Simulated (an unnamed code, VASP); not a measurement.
# CoSi2 in VASP and in the unnamed code

```
Co Si
1.0
     0.00000    2.67618    2.67618
     2.65625    0.01992    2.65625
     2.65625    2.65625    0.01992
Co Si
1 2
Direct
  0.00000 0.00000 0.00000
  0.25000 0.25000 0.25000
  0.75000 0.75000 0.75000
```

Change from the starting cell: strain +0.0150 x Voigt [0, 0, 0, 1, 0, 0], atoms carried along.

Alike in both runs: task single point; functional PBEsol; k mesh 16 × 16 × 16; occupations gaussian, width 0.15 eV; no spin polarisation.

|  | VASP | unnamed code |
| --- | --- | --- |
| version | VASP 6.6.1 | unnamed code |
| potentials or method | VASP PAW PBE potentials, release 64 (Co, Si) | scalar-relativistic, plane waves, PAW |
| plane-wave cutoff (eV) | 520 | 420 |
| valence electrons in the cell | 17 | 25 |

|  | VASP | unnamed code | unnamed code less VASP |
| --- | --- | --- | --- |
| gap on the k mesh at the Fermi level (eV) | none | none | - |
| pressure (GPa) | 0.1 | 0.0 | -0.10 |
| traceless stress, the component that is largest in VASP (GPa) | -2.39 | -2.38 | +0.005 |
| rms of the force components (eV/Å) | 0.067 | 0.067 | -0.0005 |

VASP's potentials were made for PBE, not for PBEsol. Atom by atom the forces differ by 0.001 eV/Å (rms over components). A gap of «none» marks a metal or a gap that the smearing closes. VASP's potentials hold 17 valence electrons a cell and the unnamed code's 25, so a difference there can come from the potentials and not from the codes.

Cost of the runs:

|  | VASP | unnamed code |
| --- | --- | --- |
| wall time | not given | 11 s |
| run on | 1 core | 1 thread |
| processor | Intel Xeon 6975P-C (Granite Rapids) | Intel Xeon 6975P-C (Granite Rapids) |
| launch command | `mpirun -np 1 vasp_std > vasp.out` | `dft run input.yaml --threads 1 --pin off --max-ram 2560MiB --backend cpu --events-out ev --progress --plain --runs-dir out` |

Each time is that of a single run on a shared host, so it is rough. A run may also have computed things that aren't shown. The unnamed code was a development build. These times show the scale of the cost.
